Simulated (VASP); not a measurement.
Zn27Se26 (a cell with a defect): single point with PBE

Zn27Se26 (a cell with a defect):

```
Zn Se
1.0
     0.00000    8.50140    8.50140
     8.50140    0.00000    8.50140
     8.50140    8.50140    0.00000
Zn Se
27 26
Direct
  0.00940 0.01021 0.01010
  0.00808 0.00859 0.30779
  0.00112 0.00094 0.66598
  0.00995 0.30365 0.00961
  0.00038 0.33292 0.33273
  0.00054 0.33254 0.66711
  0.00115 0.66552 0.00119
  0.00044 0.66701 0.33270
  0.00103 0.66523 0.66602
  0.30791 0.00884 0.00817
  0.33286 0.00029 0.33298
  0.33249 0.00045 0.66716
  0.33267 0.33325 0.00041
  0.33319 0.33347 0.33322
  0.33278 0.33320 0.66694
  0.33263 0.66738 0.00039
  0.33286 0.66724 0.33293
  0.33296 0.66677 0.66687
  0.66605 0.00101 0.00100
  0.66684 0.00039 0.33291
  0.66574 0.00090 0.66582
  0.66702 0.33324 0.00050
  0.66702 0.33332 0.33257
  0.66673 0.33303 0.66685
  0.66591 0.66539 0.00112
  0.66682 0.66676 0.33303
  0.66681 0.66674 0.66678
  0.08245 0.08245 0.41223
  0.08235 0.08237 0.75677
  0.08238 0.41170 0.08238
  0.08309 0.41666 0.41666
  0.08247 0.41160 0.75660
  0.08230 0.75691 0.08243
  0.08244 0.75590 0.41232
  0.08343 0.74981 0.75008
  0.41232 0.08271 0.08252
  0.41649 0.08326 0.41671
  0.41223 0.08273 0.75568
  0.41659 0.41698 0.08310
  0.41661 0.41689 0.41656
  0.41645 0.41651 0.75017
  0.41218 0.75620 0.08251
  0.41652 0.75014 0.41655
  0.41654 0.75019 0.75013
  0.75648 0.08272 0.08255
  0.75562 0.08275 0.41226
  0.75001 0.08345 0.74999
  0.75664 0.41192 0.08240
  0.75011 0.41648 0.41656
  0.75017 0.41650 0.75019
  0.75004 0.75001 0.08349
  0.75015 0.75021 0.41649
  0.74997 0.74992 0.75003
```

```json
{
 "Program": "VASP 6.6.1",
 "Task": "single point",
 "Functional": "PBE",
 "Potentials or basis": "VASP PAW PBE potentials, release 64 (Zn, Se)",
 "Cutoff": "520 eV",
 "k mesh": "1 × 1 × 1",
 "Occupations": "gaussian, width 0.05 eV",
 "Spin": "collinear spin"
}
```

```json
{
 "Pressure": "2.5 GPa",
 "Largest force": "0.054 eV/Å",
 "Band gap on the k mesh": "1.64 eV",
 "Net moment": "0.00 μB per cell",
 "Valence electrons inside the program's atomic spheres": "Zn 10.64, 10.65, 10.73, 10.75, 10.76 (each value once); Se 3.90, 3.92 (each value once)"
}
```

Forces in eV/Å, atoms in the order of the input:
```
Zn   0.026  0.031  0.036
Zn  -0.032 -0.031  0.031
Zn  -0.004 -0.004 -0.037
Zn  -0.029  0.029 -0.036
Zn  -0.013  0.012  0.016
Zn  -0.007  0.006  0.022
Zn  -0.001 -0.031 -0.001
Zn  -0.012  0.014  0.011
Zn   0.029  0.000 -0.002
Zn   0.030 -0.032 -0.030
Zn   0.013 -0.012  0.016
Zn   0.004 -0.010  0.020
Zn   0.012  0.015 -0.013
Zn  -0.001  0.001  0.000
Zn  -0.014 -0.015 -0.011
Zn   0.011  0.014 -0.016
Zn  -0.014 -0.011 -0.014
Zn  -0.020  0.018  0.019
Zn  -0.026  0.001  0.004
Zn   0.013 -0.016  0.016
Zn  -0.002  0.029  0.002
Zn   0.006  0.010 -0.023
Zn  -0.009 -0.009 -0.020
Zn   0.018 -0.019  0.018
Zn   0.002 -0.002  0.035
Zn   0.018  0.019 -0.019
Zn  -0.020 -0.019 -0.017
Se   0.031  0.031  0.022
Se  -0.021 -0.020  0.015
Se   0.027  0.023  0.024
Se   0.007 -0.014 -0.015
Se  -0.022 -0.031  0.028
Se  -0.026  0.020 -0.020
Se  -0.018  0.029 -0.027
Se   0.020 -0.011 -0.025
Se   0.018  0.029  0.029
Se  -0.003 -0.002 -0.018
Se  -0.031 -0.017  0.029
Se  -0.003 -0.015  0.012
Se   0.010 -0.003  0.014
Se  -0.001 -0.002  0.011
Se  -0.031  0.030 -0.021
Se   0.000  0.007 -0.001
Se  -0.006 -0.003  0.001
Se   0.022 -0.034 -0.031
Se   0.033 -0.018 -0.032
Se  -0.015  0.025 -0.011
Se   0.023 -0.020 -0.016
Se   0.007 -0.002 -0.002
Se  -0.001 -0.007  0.001
Se  -0.019 -0.011  0.022
Se  -0.001  0.002 -0.011
Se   0.019  0.025  0.011
```

Levels at points of the mesh, in eV from the valence-band top:
Spin up:
```tsv
k point	band 236	band 237	band 238	band 239	band 240	band 241	band 242	band 243	band 244	band 245
(0.00, 0.00, 0.00)	-0.55	-0.55	0.00	0.00	0.00	1.64	2.48	2.48	2.48	2.71
```
Spin down:
```tsv
k point	band 236	band 237	band 238	band 239	band 240	band 241	band 242	band 243	band 244	band 245
(0.00, 0.00, 0.00)	-0.55	-0.55	0.00	0.00	0.00	1.64	2.48	2.48	2.48	2.71
```

Wall time 5.9 min on 4 MPI ranks on AMD EPYC 7R13 Processor (Zen 3) (shared host), peak memory 0.59 GiB a rank.

Caveat: the k points lie up to 0.64 Å⁻¹ apart.
